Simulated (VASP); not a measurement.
# BaY2OsO5 (P1) in VASP: single point with PBE

Aim: the single point of BaY2OsO5 with PBE.

Everything below comes from runs of VASP 6.6.1. Logs are shortened: lines on timing, memory, paths and dates and some standing lists are left out, and cuts for length are marked.

### 1 The cell of the first run

The typed cell holds 9 atoms: a = 5.811 Å, b = 3.794 Å, c = 6.687 Å, α = 74.33°, β = 64.31°, γ = 89.24°.

### 2 Single point, PBE

INCAR

```
  ALGO = Normal
  EDIFF = 1E-6
  ENCUT = 520
  GGA = PE
  GGA_COMPAT = F
  ISIF = 2
  ISMEAR = -1
  LASPH = T
  LCHARG = T
  LELF = T
  LREAL = F
  LVHAR = T
  LWAVE = F
  NBANDS = 45
  NELM = 120
  PREC = Accurate
  SIGMA = 0.1
```

KPOINTS

```
k-points
0
Gamma
  3 4 3
```

POSCAR

```
BaY2OsO5
1.0
    0.0383460000      5.8106610000      0.0161240000
    3.7941650000      0.0250340000      0.0428290000
    1.8517850000      2.9020020000     -5.7325160000
Ba Y Os O
1 2 1 5
Direct
    0.5247756338      0.0290021429      0.9879516455
    0.1968571076      0.2046005707      0.5863817845
    0.7894822018      0.7949311416      0.3983716255
    0.9997047125      0.5208442457      0.9972935927
    0.3656597639      0.6564874263      0.6844859392
    0.8858170182      0.6981589844      0.7106424761
    0.6226543246      0.3329872563      0.2906558289
    0.0904796183      0.3543421371      0.2878805768
    0.0364959951      0.0305090388      0.9775714770
```

Potentials or basis: VASP PAW PBE potentials, release 64 (Ba_sv, Y_sv, Os, O).

Run with:

```
$ cat potpaw_PBE.64/Ba_sv/POTCAR potpaw_PBE.64/Y_sv/POTCAR potpaw_PBE.64/Os/POTCAR potpaw_PBE.64/O/POTCAR > POTCAR
$ mpirun -np 1 vasp_std > vasp.out
```

OUTCAR:

```text
EDIFF = 1E-6
   ENCUT = 520
   GGA = PE
   ISIF = 2
   ISMEAR = -1
   LASPH = T
   LREAL = F
   NELM = 120
   PREC = Accurate

 ion  position               nearest neighbor table
   1  0.525  0.029  0.988-   6 2.69   7 2.83   9 2.87   6 2.92   9 2.94   8 2.96   7 3.08   5 3.10
                             8 3.16   5 3.19   4 3.36   4 3.38   4 3.54   2 3.59   4 3.60   3 3.60
   2  0.197  0.205  0.586-   9 2.26   8 2.27   5 2.34   7 2.35   5 2.35   6 2.36   6 2.63   4 3.02
                             4 3.05   1 3.59   3 3.61   3 3.62   3 3.65   3 3.66   1 3.84   1 3.86
   3  0.789  0.795  0.398-   7 2.32   6 2.32   5 2.33   7 2.42   8 2.42   9 2.44   8 2.50   4 2.90
                             4 3.09   1 3.60   2 3.61   2 3.62   2 3.65   2 3.66   1 3.88   1 3.90
   4  1.000  0.521  0.997-   9 1.90   9 1.91   8 2.16   7 2.17   5 2.18   6 2.23   3 2.90   2 3.02
                             2 3.05   3 3.09   1 3.36   1 3.38   1 3.54   1 3.60
   5  0.366  0.656  0.684-   4 2.18   3 2.33   2 2.34   2 2.35   1 3.10   1 3.19
   6  0.886  0.698  0.711-   4 2.23   3 2.32   2 2.36   2 2.63   1 2.69   1 2.92
   7  0.623  0.333  0.291-   4 2.17   3 2.32   2 2.35   3 2.42   1 2.83   1 3.08
   8  0.090  0.354  0.288-   4 2.16   2 2.27   3 2.42   3 2.50   1 2.96   1 3.16
   9  0.036  0.031  0.978-   4 1.90   4 1.91   2 2.26   3 2.44   1 2.87   1 2.94

  LATTYP: Found a triclinic cell.
 ALAT       =    10.6896452267
 B/A-ratio  =     0.5435923993
 C/A-ratio  =     1.0781227684
 COS(alpha) =     0.0055982265
 COS(beta)  =     0.5476180524
 COS(gamma) =     0.8207539950

  Lattice vectors:

 A1 = (   2.0190720000,   8.7443540000,   5.8075930000)
 A2 = (   0.0383460000,   5.8106610000,   0.0161240000)
 A3 = (   0.1289410000,   0.0316910000,  11.5239850000)

Analysis of symmetry for initial positions (statically):
=====================================================================
 Subroutine PRICEL returns:
 Original cell was already a primitive cell.

 Routine SETGRP: Setting up the symmetry group for a
 triclinic supercell.

 Subroutine GETGRP returns: Found  1 space group operations
 (whereof  1 operations were pure point group operations)
 out of a pool of  2 trial point group operations.

The static configuration has the point symmetry C_1 .

Analysis of symmetry for dynamics (positions and initial velocities):
=====================================================================
 Subroutine PRICEL returns:
 Original cell was already a primitive cell.

 Routine SETGRP: Setting up the symmetry group for a
 triclinic supercell.

 Subroutine GETGRP returns: Found  1 space group operations
 (whereof  1 operations were pure point group operations)
 out of a pool of  2 trial point group operations.

The dynamic configuration has the point symmetry C_1 .

 Subroutine INISYM returns: Found  1 space group operations
 (whereof  1 operations are pure point group operations),
 and found     1 'primitive' translations

----------------------------------------------------------------------------------------

                                     Primitive cell

  volume of cell :     127.0099

  direct lattice vectors                    reciprocal lattice vectors
     0.038346000  5.810661000  0.016124000    -0.002108479  0.171871827  0.086326482
     3.794165000  0.025034000  0.042829000     0.262629149 -0.001965809  0.083842406
     1.851785000  2.902002000 -5.732516000     0.001956235  0.000468741 -0.173574254

  length of vectors
     5.810809897  3.794489303  6.686737843     0.192345086  0.275694547  0.173585910

  position of ions in fractional coordinates (direct lattice)
     0.524775634  0.029002143  0.987951645
     0.196857108  0.204600571  0.586381784
     0.789482202  0.794931142  0.398371625
     0.999704712  0.520844246  0.997293593
     0.365659764  0.656487426  0.684485939
     0.885817018  0.698158984  0.710642476
     0.622654325  0.332987256  0.290655829
     0.090479618  0.354342137  0.287880577
     0.036495995  0.030509039  0.977571477

  ion indices of the primitive-cell ions
   primitive index   ion index
                 1           1
                 2           2
                 3           3
                 4           4
                 5           5
                 6           6
                 7           7
                 8           8
                 9           9

----------------------------------------------------------------------------------------

 KPOINTS: k-points

Automatic generation of k-mesh.
 Grid dimensions read from file:
 generate k-points for:    3    4    3

 Generating k-lattice:

  Cartesian coordinates                     Fractional coordinates (reciprocal lattice)
    -0.000702826  0.057290609  0.028775494     0.333333333  0.000000000 -0.000000000
     0.065657287 -0.000491452  0.020960602     0.000000000  0.250000000 -0.000000000
     0.000652078  0.000156247 -0.057858085     0.000000000  0.000000000  0.333333333

  Length of vectors
     0.064115029  0.068923637  0.057861970

  Shift w.r.t. Gamma in fractional coordinates (k-lattice)
     0.000000000  0.000000000  0.000000000

 Subroutine IBZKPT returns following result:
 ===========================================

 Found     19 irreducible k-points:

 Following reciprocal coordinates:
            Coordinates               Weight
  0.000000  0.000000  0.000000      1.000000
  0.333333  0.000000  0.000000      2.000000
  0.000000  0.250000 -0.000000      2.000000
  0.333333  0.250000  0.000000      2.000000
 -0.333333  0.250000 -0.000000      2.000000
  0.000000  0.500000 -0.000000      1.000000
[... 11 lines left out ...]
  0.333333 -0.250000  0.333333      2.000000
 -0.333333 -0.250000  0.333333      2.000000
   k-points           NKPTS =     19   k-points in BZ     NKDIM =     19   number of bands    NBANDS=     45
   number of dos      NEDOS =    301   number of ions     NIONS =      9
   total plane-waves  NPLWV =  67200
   dimension x,y,z NGX =    48 NGY =   28 NGZ =   50
   dimension x,y,z NGXF=    96 NGYF=   56 NGZF=  100
   ions per type =               1   2   1   5
   NGX,Y,Z   is equivalent  to a cutoff of  13.73, 12.27, 12.43 a.u.
   NGXF,Y,Z  is equivalent  to a cutoff of  27.47, 24.53, 24.86 a.u.
 SYSTEM =  unknown system
   PREC   = accura    normal or accurate (medium, high low for compatibility)
   ISTART =      0    job   : 0-new  1-cont  2-samecut
   ICHARG =      2    charge: 1-file 2-atom 10-const
   ISPIN  =      1    spin polarized calculation?
   LNONCOLLINEAR =      F non collinear calculations
   LSORBIT =      F    spin-orbit coupling
   LASPH  =      T    aspherical Exc in radial PAW
   ENCUT  =  520.0 eV  38.22 Ry    6.18 a.u.  10.80  7.06 12.43*2*pi/ulx,y,z
   NELM   =    120;   NELMIN=  2; NELMDL= -5     # of ELM steps
   EDIFF  = 0.1E-05   stopping-criterion for ELM
   LREAL  =      F    real-space projection
   EDIFFG = 0.1E-04   stopping-criterion for IOM
   NSW    =      0    number of steps for IOM
   IBRION =     -1    ionic relax: 0-MD 1-quasi-New 2-CG
   NFREE  =      0    steps in history (QN), initial steepest desc. (CG)
   ISIF   =      2    stress and relaxation
   ISYM   =      2    0-nonsym 1-usesym 2-fastsym
   POTIM  = 0.5000    time-step for ionic-motion
   TEBEG  =    0.0;   TEEND  =   0.0 temperature during run
   PSTRESS=    0.0 pullay stress
   NELECT =      70.0000    total number of electrons
   NUPDOWN=      -1.0000    fix difference up-down
   EMIN   =  10.00;   EMAX   =-10.00  energy-range for DOS
   EFERMI =   0.00;   METHOD = LEGACY
   ISMEAR =    -1;   SIGMA  =   0.10  broadening in eV -4-tet -1-fermi 0-gaus
   EFERMI_NEDOS =   21; number of points for ismear=-14 and -15
   IALGO  =     38    algorithm
   IMIX   =      4    mixing-type and parameters
     AMIX     =   0.40;   BMIX     =  1.00
     AMIX_MAG =   1.60;   BMIX_MAG =  1.00
  volume/ion in A,a.u.               =      14.11        95.23
  Fermi-wavevector in a.u.,A,eV,Ry     =   1.342234  2.536455 24.512160  1.801593
  Thomas-Fermi vector in A             =   2.470404
   LORBIT       =      0    0 simple, 1 ext, 2 COOP (PROOUT), +10 PAW based schemes
   GGA     = PE    functional components
   LHFCALC =     F    Hartree Fock is set to
   AEXX    =    0.0000 exact exchange contribution
   IVDW    =     0    specifies the selected vdW correction
   LEPSILON=     F    determine dielectric tensor
   LRPA    =     F    only Hartree local field effects (RPA)
 non-spin polarized calculation
  energy-cutoff  :      520.00
  volume of cell :      127.01
 maximum number of plane-waves:      3441
 NGX is ok and might be reduce to    48

 number of electron      70.0000003 magnetization

 Free energy of the ion-electron system (eV)
  ---------------------------------------------------
  ext. energy  EPLUGINS =         0.00000000
  ---------------------------------------------------
  free energy    TOTEN  =       -71.86103785 eV

  energy without entropy =      -71.77801962  energy(sigma->0) =      -71.81952873

 E-fermi :   6.7611     XC(G=0): -11.1324

 val. band max:        6.7337981337   @ k =  -0.3333   0.5000   0.3333
 cond. band min:       6.7614824208   @ k =   0.3333   0.5000   0.0000
 fundamental gap:      0.0276842871
 Fermi energy:         6.7610556356

 k-point     1 :       0.0000    0.0000    0.0000
  band No.  band energies     occupation
      1     -36.9987      2.00000
      2     -36.8770      2.00000
      3     -22.3042      2.00000
      4     -17.7048      2.00000
      5     -17.5229      2.00000
      6     -17.3917      2.00000
[... 37 lines left out ...]
     44       9.8111      0.00000
     45      10.0482      0.00000

 k-point     2 :       0.3333    0.0000    0.0000
  band No.  band energies     occupation
      1     -36.9945      2.00000
      2     -36.8813      2.00000
      3     -22.3006      2.00000
      4     -17.6872      2.00000
      5     -17.5115      2.00000
      6     -17.2795      2.00000
[... 808 lines left out ...]
 k-point    19 :      -0.3333   -0.2500    0.3333
  band No.  band energies     occupation
      1     -36.9861      2.00000
      2     -36.8743      2.00000
      3     -22.2480      2.00000
      4     -17.6229      2.00000
      5     -17.5230      2.00000
      6     -17.3737      2.00000
[... 37 lines left out ...]
     44      10.0517      0.00000
     45      10.3039      0.00000

------------------------ aborting loop because EDIFF is reached ----------------------------------------

  FORCE on cell =-STRESS in cart. coord.  units (eV):
  Direction    XX          YY          ZZ          XY          YZ          ZX
  --------------------------------------------------------------------------------------
  -------------------------------------------------------------------------------------
  Total       13.7248573     -0.1515324     -0.8531745     -0.2414114      0.4112769      0.1908212
  in kB      173.1334104     -1.9115183    -10.7624442     -3.0453051      5.1880883      2.4071303
  external PRESSURE =      53.4864826 kB  Pullay stress =       0.0000000 kB

 VOLUME and BASIS-vectors are now :
 -----------------------------------------------------------------------------
  energy-cutoff  :      520.00
  volume of cell :      127.01
      direct lattice vectors                 reciprocal lattice vectors
     0.038346000  5.810661000  0.016124000    -0.002108479  0.171871827  0.086326482
     3.794165000  0.025034000  0.042829000     0.262629149 -0.001965809  0.083842406
     1.851785000  2.902002000 -5.732516000     0.001956235  0.000468741 -0.173574254

 POSITION                                       TOTAL-FORCE (eV/Angst)
 -----------------------------------------------------------------------------------
      1.95964      5.91706     -5.65374         0.106869     -0.770995     -0.211047
      1.86969      2.85067     -3.34951         0.177924      0.275175      0.746692
      3.78407      5.76339     -2.23690         0.059272      0.446235     -0.227012
      3.86128      8.71613     -5.67857        -0.279408     -0.872533     -0.521831
      3.77236      4.12754     -3.88981         0.197942      0.393786     -0.103823
      3.99886      7.22695     -4.02958        -0.625017      0.257230      0.035257
      1.82552      4.46985     -1.64189         0.273507     -0.141205     -0.075589
      1.88099      1.37005     -1.63364         0.084736     -0.164768      0.214428
      1.92741      3.04974     -5.60205         0.004176      0.577076      0.142927
 -----------------------------------------------------------------------------------
    total drift:                                0.000387      0.000018      0.000301

  FREE ENERGIE OF THE ION-ELECTRON SYSTEM (eV)
  ---------------------------------------------------
  free  energy   TOTEN  =       -71.8610378457 eV

  energy  without entropy=      -71.7780196155  energy(sigma->0) =      -71.81952873
```

Run time: 3.3 min. Hardware: 1 thread of Intel Xeon 8481C, shared host; peak memory 0.32 GiB.

What came out:

| Quantity | Value |
| --- | --- |
| Free energy | -71.8610 eV |
| Pressure | 5.3 GPa |
| Largest force | 1.054 eV/Å |
| Band gap on the k mesh | zero (bands 35 and 36 overlap by 0.14 eV) |

Forces in eV/Å, atoms in the order of the input:
```
Ba   0.107 -0.771 -0.211
Y    0.178  0.275  0.747
Y    0.059  0.446 -0.227
Os  -0.279 -0.873 -0.522
O    0.198  0.394 -0.104
O   -0.625  0.257  0.035
O    0.274 -0.141 -0.076
O    0.085 -0.165  0.214
O    0.004  0.577  0.143
```

Levels at points of the mesh, in eV from the Fermi level:
| k point | band 31 | band 32 | band 33 | band 34 | band 35 | band 36 | band 37 | band 38 | band 39 | band 40 |
| --- | --- | --- | --- | --- | --- | --- | --- | --- | --- | --- |
| (0.00, 0.00, 0.00) | -4.27 | -4.21 | -2.79 | -2.34 | -2.24 | -0.09 | 0.59 | 0.86 | 1.21 | 1.40 |
| (0.00, 0.50, 0.00) | -4.51 | -4.26 | -1.98 | -0.43 | 0.04 | 0.28 | 0.86 | 1.60 | 1.76 | 2.19 |

Caveat: the k points lie up to 0.43 Å⁻¹ apart; spin-orbit coupling is left out, which moves the levels of the heavy elements; forces of over 1 eV/Å act on the atoms, so gaps and moduli don't describe the material at rest.

The gap in the log of VASP goes by the Fermi energy; the results here count the filled bands.